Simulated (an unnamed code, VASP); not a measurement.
# One calculation of In2SiS, two programs

```
CELL_PARAMETERS angstrom
-4.43118 -0.01253 0.00032
0.00048 0.00295 -6.99448
-0.02082 -7.23495 0.00324
ATOMIC_POSITIONS crystal
In 0.00053 0.62711 0.84883
In 0.50105 0.11826 0.67518
In 0.00007 0.12687 0.15128
In 0.49885 0.61801 0.32494
Si 0.99988 0.49661 0.18635
Si 0.99997 0.99669 0.81343
S 0.50062 0.49818 0.66998
S 0.49903 0.99826 0.33000
```

Change from the starting cell: cell x1, atoms moved at random (sigma 0.15 Å) and cell strained at random (1.5 %), then relaxed without symmetry.

Alike in both runs: functional PBE; k mesh 6 × 4 × 4; occupations gaussian, width 0.2 eV; no spin polarisation.

The unnamed code relaxed the structure, and its values are those at the end. VASP's run is a single point on that final structure, the one shown.

```csv
,VASP,unnamed code
version,VASP 6.6.1,unnamed code
potentials or method,"VASP PAW PBE potentials, release 64 (In_d, Si, S), cutoff 520 eV","scalar-relativistic, plane waves, PAW"
valence electrons in the cell,72,72
```

|  | VASP | unnamed code | unnamed code less VASP |
| --- | --- | --- | --- |
| gap on the k mesh at the Fermi level (eV) | 0.24 | 0.25 | +0.014 |
| least direct gap on the mesh (eV) | 0.24 | 0.25 | +0.014 |
| pressure (GPa) | 0.0 | 0.0 | +0.04 |
| rms of the force components (eV/Å) | 0.013 | 0.010 | -0.0031 |

Cost of the runs:

- unnamed code: 146 s of wall time on 1 thread of an Intel Xeon Platinum 8488C (Sapphire Rapids), started by `dft run input.yaml --threads 1 --pin off --max-ram 2560MiB --backend cpu --events-out ev --progress --plain --runs-dir out`.

Each run was timed once on a shared host, so it is rough. The unnamed code's time covers its whole relaxation, of 5 steps. The unnamed code was a development build.
